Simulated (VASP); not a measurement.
Here is a VASP 6.6.1 calculation.

The input INCAR:

```
PREC     = Accurate       # precision mode
ENCUT    = 520            # plane-wave cutoff, eV
EDIFF    = 1E-6           # SCF threshold, eV
ISMEAR   = -1             # smearing method
SIGMA    = 0.1            # smearing width, eV
LREAL    = F              # projectors in reciprocal space
LASPH    = T              # aspherical terms in the spheres
NELM     = 80             # most SCF steps
ALGO     = Normal         # electronic algorithm
ISIF     = 2              # what is computed and relaxed
LWAVE    = F              # write WAVECAR
LCHARG   = T              # write CHGCAR
GGA      = PE             # functional
LELF     = T              # ELF
LVHAR    = T            
NBANDS   = 16             # bands
```

KPOINTS

```
regular mesh
0
Gamma
  8 8 4
```

File POSCAR:

```
Cs
1.0
    5.5530133986      0.0000000000      0.0000000000
   -2.7765066993      4.8090506707      0.0000000000
    0.0000000000      0.0000000000      9.1001935726
Cs
2
Direct
    0.3333333333      0.6666666667      0.2500000000
    0.6666666667      0.3333333333      0.7500000000
```

Potentials or basis: VASP PAW PBE potentials, release 64 (Cs_sv).

Launch:

```sh
$ cat potpaw_PBE.64/Cs_sv/POTCAR > POTCAR
$ mpirun -np 1 vasp_std > vasp.out
```

(1) Estimate the band gap on the k mesh.

(2) Predict the pressure.

Results:

(1) zero (bands 9 and 10 overlap by 1.62 eV).

(2) -0.1 GPa.

Caveat: spin-orbit coupling is left out, which moves the levels of the heavy elements.

Cost: the PBE single point behind this (2 atoms in its input) took 45 s on one MPI rank of AMD EPYC 9R45 (Zen 5). The host was shared with other jobs.
